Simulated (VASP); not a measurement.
Set up this calculation in VASP 6.6.1, as the native input.

* Task: single point
* Functional: r2SCAN
* Potentials or basis: VASP PAW PBE potentials, release 64 (Fe, Co)
* Cutoff: 520 eV
* k mesh: 2 × 2 × 4
* Occupations: gaussian, width 0.1 eV
* Spin: collinear spin, ferromagnetic start
* Starting moments: [2.96, 3.16, 3.16, 2.11] μB
* Dipole correction: no
* Further INCAR settings: ALGO = Normal; EDIFF = 1e-06; NBANDS = 28

Fe3Co:

```
Fe Co
1.0
     4.02358    0.00000    0.00000
     0.00000    4.02358    0.00000
     0.00000    0.00000    2.82771
Fe Co
3 1
Direct
  0.50000 0.50000 0.00000
  0.50000 0.00000 0.50000
  0.00000 0.50000 0.50000
  0.00000 0.00000 0.00000
```

These files were run (other wordings do the same):

POSCAR

```
Fe3Co
1.0
    4.0235794450      0.0000000000      0.0000000000
    0.0000000000      4.0235794450      0.0000000000
    0.0000000000      0.0000000000      2.8277051700
Fe Co
3 1
Direct
    0.5000000000      0.5000000000      0.0000000000
    0.5000000000      0.0000000000      0.5000000000
    0.0000000000      0.5000000000      0.5000000000
    0.0000000000      0.0000000000      0.0000000000
```

INCAR.step1

```
SYSTEM = Fe3Co
PREC = Accurate ; ENCUT = 520
ISMEAR = 0 ; SIGMA = 0.1
LREAL = .FALSE. ; LASPH = .TRUE.
NELM = 150 ; ISPIN = 2
MAGMOM = 2.96 3.16 3.16 2.11 ; LMAXMIX = 4
NBANDS = 28 ; GGA = PE
ALGO = Normal ; EDIFF = 1E-4
LWAVE = .TRUE. ; LCHARG = .FALSE.
```

INCAR.step2

```
SYSTEM = Fe3Co
PREC = Accurate ; ENCUT = 520
EDIFF = 1E-6 ; ISMEAR = 0
SIGMA = 0.1 ; LREAL = .FALSE.
LASPH = .TRUE. ; NELM = 150
ALGO = Normal ; ISIF = 2
LWAVE = .FALSE. ; LCHARG = .TRUE.
ISPIN = 2 ; MAGMOM = 2.96 3.16 3.16 2.11
LORBIT = 11 ; LMAXMIX = 4
METAGGA = R2SCAN ; LMIXTAU = .TRUE.
LELF = .TRUE. ; LVHAR = .TRUE.
NBANDS = 28 ; ISTART = 1
```

KPOINTS

```
Automatic mesh
0
G
  2 2 4
  0 0 0
```

Potentials or basis: VASP PAW PBE potentials, release 64 (Fe, Co).

The run is started by

```bash
$ cat potpaw_PBE.64/Fe/POTCAR potpaw_PBE.64/Co/POTCAR > POTCAR
$ cp INCAR.step1 INCAR
$ mpirun -np 1 vasp_std > vasp.out
$ cp INCAR.step2 INCAR
$ mpirun -np 1 vasp_std > vasp.out
```

Results of the run:

* Pressure: 8.1 GPa
* Net moment: 10.62 μB per cell
* Site moments: Fe +2.93, +3.00 (each value once); Co +1.95 μB
* Valence electrons inside the program's atomic spheres: Fe 7.25, 7.21 (each value once); Co 8.28

Caveat: the k points lie up to 0.78 Å⁻¹ apart; the PAW data sets were made with another functional, which shifts forces and pressure a little.

Run time: 3 min on 1 thread of Intel Xeon 8259CL (shared host), peak memory 0.16 GiB.
